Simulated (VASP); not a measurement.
# Zn2SnSbAs4 (P1) in VASP: notebook, part 2 of 2

VASP 6.6.1.

## 3. Single point, PBE

This run uses another cell than the first one, of 24.59 Å³/atom.

Contents of INCAR:

```
  PREC = Accurate
  ENCUT = 400
  EDIFF = 1E-6
  ISMEAR = -1
  SIGMA = 0.1
  LREAL = F
  LASPH = T
  NELM = 120
  ALGO = Normal
  ISIF = 2
  LWAVE = F
  LCHARG = F
  GGA = PE
  NBANDS = 42
  GGA_COMPAT = F
```

Contents of KPOINTS:

```
regular mesh
0
Gamma
  3 3 3
```

Contents of POSCAR:

```
Zn2SnSbAs4
1.0
   -0.0611830000      5.9902840000     -0.0653450000
    5.7412630000     -0.0611830000     -0.0121410000
    2.8521810000      3.0298960000     -5.7592160000
Sb Sn As Zn
1 1 4 2
Direct
    0.5000250191      0.5096157380      0.9956160041
    0.2194290129      0.7409990849      0.5411008966
    0.3837325251      0.3569524573      0.7418656009
    0.6360918322      0.1220588563      0.2611776781
    0.8608876936      0.9205898204      0.7339405941
    0.1106888742      0.6341476682      0.2296347018
   -0.0098021030      0.0072479810      0.9923085921
    0.7487278520      0.2400821462      0.5041600352
```

Potentials or basis: VASP PAW PBE potentials, release 64 (Sb, Sn_d, As, Zn).

Launch:

```bash
> cat potpaw_PBE.64/Sb/POTCAR potpaw_PBE.64/Sn_d/POTCAR potpaw_PBE.64/As/POTCAR potpaw_PBE.64/Zn/POTCAR > POTCAR
> mpirun -np 1 vasp_std > vasp.out
```

OUTCAR:

```text
PREC = Accurate
   ENCUT = 400
   EDIFF = 1E-6
   ISMEAR = -1
   LREAL = F
   LASPH = T
   NELM = 120
   ISIF = 2
   GGA = PE

 ion  position               nearest neighbor table
   1  0.500  0.510  0.996-   6 2.53   5 2.55   3 2.61   4 2.69
   2  0.219  0.741  0.541-   5 2.50   3 2.58   4 2.65   6 2.83
   3  0.384  0.357  0.742-   8 2.42   7 2.47   2 2.58   1 2.61
   4  0.636  0.122  0.261-   8 2.41   7 2.48   2 2.65   1 2.69
   5  0.861  0.921  0.734-   8 2.26   7 2.48   2 2.50   1 2.55
   6  0.111  0.634  0.230-   7 2.49   8 2.50   1 2.53   2 2.83
   7  0.990  0.007  0.992-   3 2.47   4 2.48   5 2.48   6 2.49
   8  0.749  0.240  0.504-   5 2.26   4 2.41   3 2.42   6 2.50

  LATTYP: Found a triclinic cell.
 ALAT       =     5.7416018321
 B/A-ratio  =     1.8755906901
 C/A-ratio  =     1.2152401194
 COS(alpha) =     0.0015572049
 COS(beta)  =     0.3991190997
 COS(gamma) =     0.7961360916

  Lattice vectors:

 A1 = (   5.7412630000,  -0.0611830000,  -0.0121410000)
 A2 = (   8.5934440000,   2.9687130000,  -5.7713570000)
 A3 = (   2.8278990000,   2.8992050000,   5.6817300000)

Analysis of symmetry for initial positions (statically):
=====================================================================
 Subroutine PRICEL returns:
 Original cell was already a primitive cell.

 Routine SETGRP: Setting up the symmetry group for a
 triclinic supercell.

 Subroutine GETGRP returns: Found  1 space group operations
 (whereof  1 operations were pure point group operations)
 out of a pool of  2 trial point group operations.

The static configuration has the point symmetry C_1 .

Analysis of symmetry for dynamics (positions and initial velocities):
=====================================================================
 Subroutine PRICEL returns:
 Original cell was already a primitive cell.

 Routine SETGRP: Setting up the symmetry group for a
 triclinic supercell.

 Subroutine GETGRP returns: Found  1 space group operations
 (whereof  1 operations were pure point group operations)
 out of a pool of  2 trial point group operations.

The dynamic configuration has the point symmetry C_1 .

 Subroutine INISYM returns: Found  1 space group operations
 (whereof  1 operations are pure point group operations),
 and found     1 'primitive' translations

----------------------------------------------------------------------------------------

                                     Primitive cell

  volume of cell :     196.6904

  direct lattice vectors                    reciprocal lattice vectors
    -0.061183000  5.990284000 -0.065345000     0.001978500  0.167931634  0.089327858
     5.741263000 -0.061183000 -0.012141000     0.174392576  0.002739035  0.087806775
     2.852181000  3.029896000 -5.759216000    -0.000390085 -0.001911154 -0.174833379

  length of vectors
     5.990952823  5.741601832  7.105193534     0.190222013  0.195269820  0.174844259

[... 50 lines left out ...]
  0.333333 -0.000000  0.000000      2.000000
  0.000000  0.333333  0.000000      2.000000
  0.333333  0.333333  0.000000      2.000000
 -0.333333  0.333333 -0.000000      2.000000
  0.000000 -0.000000  0.333333      2.000000
  0.333333  0.000000  0.333333      2.000000
 -0.333333 -0.000000  0.333333      2.000000
  0.000000  0.333333  0.333333      2.000000
  0.333333  0.333333  0.333333      2.000000
 -0.333333  0.333333  0.333333      2.000000
  0.000000 -0.333333  0.333333      2.000000
  0.333333 -0.333333  0.333333      2.000000
 -0.333333 -0.333333  0.333333      2.000000
   k-points           NKPTS =     14   k-points in BZ     NKDIM =     14   number of bands    NBANDS=     42
   number of dos      NEDOS =    301   number of ions     NIONS =      8
   total plane-waves  NPLWV =  76800
   dimension x,y,z NGX =    40 NGY =   40 NGZ =   48
   dimension x,y,z NGXF=    80 NGYF=   80 NGZF=   96
   ions per type =               1   1   4   2
   NGX,Y,Z   is equivalent  to a cutoff of  11.10, 11.58, 11.23 a.u.
   NGXF,Y,Z  is equivalent  to a cutoff of  22.20, 23.16, 22.46 a.u.
 SYSTEM =  unknown system
   PREC   = accura    normal or accurate (medium, high low for compatibility)
   ISTART =      0    job   : 0-new  1-cont  2-samecut
   ICHARG =      2    charge: 1-file 2-atom 10-const
   ISPIN  =      1    spin polarized calculation?
   LNONCOLLINEAR =      F non collinear calculations
   LSORBIT =      F    spin-orbit coupling
   LASPH  =      T    aspherical Exc in radial PAW
   ENCUT  =  400.0 eV  29.40 Ry    5.42 a.u.   9.77  9.36 11.59*2*pi/ulx,y,z
   NELM   =    120;   NELMIN=  2; NELMDL= -5     # of ELM steps
   EDIFF  = 0.1E-05   stopping-criterion for ELM
   LREAL  =      F    real-space projection
   EDIFFG = 0.1E-04   stopping-criterion for IOM
   NSW    =      0    number of steps for IOM
   IBRION =     -1    ionic relax: 0-MD 1-quasi-New 2-CG
   NFREE  =      0    steps in history (QN), initial steepest desc. (CG)
   ISIF   =      2    stress and relaxation
   ISYM   =      2    0-nonsym 1-usesym 2-fastsym
   POTIM  = 0.5000    time-step for ionic-motion
   TEBEG  =    0.0;   TEEND  =   0.0 temperature during run
   PSTRESS=    0.0 pullay stress
   NELECT =      63.0000    total number of electrons
   NUPDOWN=      -1.0000    fix difference up-down
   EMIN   =  10.00;   EMAX   =-10.00  energy-range for DOS
   EFERMI =   0.00;   METHOD = LEGACY
   ISMEAR =    -1;   SIGMA  =   0.10  broadening in eV -4-tet -1-fermi 0-gaus
   EFERMI_NEDOS =   21; number of points for ismear=-14 and -15
   IALGO  =     38    algorithm
   IMIX   =      4    mixing-type and parameters
     AMIX     =   0.40;   BMIX     =  1.00
     AMIX_MAG =   1.60;   BMIX_MAG =  1.00
  volume/ion in A,a.u.               =      24.59       165.92
  Fermi-wavevector in a.u.,A,eV,Ry     =   1.120110  2.116701 17.070495  1.254646
  Thomas-Fermi vector in A             =   2.256754
   LORBIT       =      0    0 simple, 1 ext, 2 COOP (PROOUT), +10 PAW based schemes
   GGA     = PE    functional components
   LHFCALC =     F    Hartree Fock is set to
   AEXX    =    0.0000 exact exchange contribution
   IVDW    =     0    specifies the selected vdW correction
   LEPSILON=     F    determine dielectric tensor
   LRPA    =     F    only Hartree local field effects (RPA)
 non-spin polarized calculation
  energy-cutoff  :      400.00
  volume of cell :      196.69
 maximum number of plane-waves:      3595
   NGX = 19   NGY = 19   NGZ = 23

 number of electron      63.0000013 magnetization

 Free energy of the ion-electron system (eV)
  ---------------------------------------------------
  ext. energy  EPLUGINS =         0.00000000
  ---------------------------------------------------
  free energy    TOTEN  =       -28.62763601 eV

  energy without entropy =      -28.55475280  energy(sigma->0) =      -28.59119441

 E-fermi :   4.8804     XC(G=0):  -9.4053

 val. band max:        4.7677827865   @ k =   0.3333  -0.3333   0.3333
 cond. band min:       4.9546171445   @ k =   0.0000  -0.3333   0.3333
 fundamental gap:      0.1868343579
 Fermi energy:         4.8803779110

 k-point     1 :       0.0000    0.0000    0.0000
  band No.  band energies     occupation
      1     -17.4587      2.00000
      2     -17.4342      2.00000
      3     -17.4242      2.00000
      4     -17.3980      2.00000
      5     -17.3835      2.00000
      6      -8.9202      2.00000
[... 619 lines left out ...]
     41       9.3358      0.00000
     42       9.5837      0.00000

------------------------ aborting loop because EDIFF is reached ----------------------------------------

  FORCE on cell =-STRESS in cart. coord.  units (eV):
  Direction    XX          YY          ZZ          XY          YZ          ZX
  --------------------------------------------------------------------------------------
  -------------------------------------------------------------------------------------
  Total        8.9825059      7.6815964      7.4384206     -2.5259764      0.7207285      0.7606937
  in kB       73.1686193     62.5718269     60.5909949    -20.5757961      5.8708239      6.1963679
  external PRESSURE =      65.4438137 kB  Pullay stress =       0.0000000 kB

 VOLUME and BASIS-vectors are now :
 -----------------------------------------------------------------------------
  energy-cutoff  :      400.00
  volume of cell :      196.69
      direct lattice vectors                 reciprocal lattice vectors
    -0.061183000  5.990284000 -0.065345000     0.001978500  0.167931634  0.089327858
     5.741263000 -0.061183000 -0.012141000     0.174392576  0.002739035  0.087806775
     2.852181000  3.029896000 -5.759216000    -0.000390085 -0.001911154 -0.174833379

 POSITION                                       TOTAL-FORCE (eV/Angst)
 -----------------------------------------------------------------------------------
      5.73492      5.98073     -5.77283        -0.777322      0.186237     -0.524732
      5.78416      2.90859     -3.13965        -0.866876      0.236841      1.703298
      4.14182      4.52460     -4.30197        -0.428791     -0.296455     -0.204366
      1.40678      4.59424     -1.54723        -0.310690      0.061826      0.180405
      7.32601      7.32440     -4.29435         0.633238      0.879937     -1.117959
      4.28900      1.32003     -1.33745         0.852787     -0.541125     -1.076098
      2.81127      8.93771     -5.77971         0.021028      0.043728     -0.206053
      2.77052      5.99796     -2.95541         0.876627     -0.570989      1.245505
 -----------------------------------------------------------------------------------
    total drift:                                0.001138      0.002241     -0.001981

  FREE ENERGIE OF THE ION-ELECTRON SYSTEM (eV)
  ---------------------------------------------------
  free  energy   TOTEN  =       -28.6276360107 eV

  energy  without entropy=      -28.5547527996  energy(sigma->0) =      -28.59119441
```

Run time: 99 s. Hardware: 1 thread of Intel Xeon 8481C, shared host; peak memory 0.31 GiB.

Results:

```yaml
Free_energy: -28.6276 eV
Pressure: 6.5 GPa
Largest_force: 1.926 eV/Å
Band_gap_on_the_k_mesh: zero (an odd number of electrons rules out a gap without spin polarisation)
```

Forces in eV/Å, atoms in the order of the input:
```
Sb  -0.777  0.186 -0.525
Sn  -0.867  0.237  1.703
As  -0.429 -0.296 -0.204
As  -0.311  0.062  0.180
As   0.633  0.880 -1.118
As   0.853 -0.541 -1.076
Zn   0.021  0.044 -0.206
Zn   0.877 -0.571  1.246
```

Caveat: the k points lie up to 0.41 Å⁻¹ apart, too coarse for converged energies and pressures of a metal; spin-orbit coupling is left out, which moves the levels of the heavy elements; an odd number of electrons without spin polarisation forces a metal; a magnetic or distorted state may lie lower.

The gap in the log of VASP goes by the Fermi energy; the results here count the filled bands.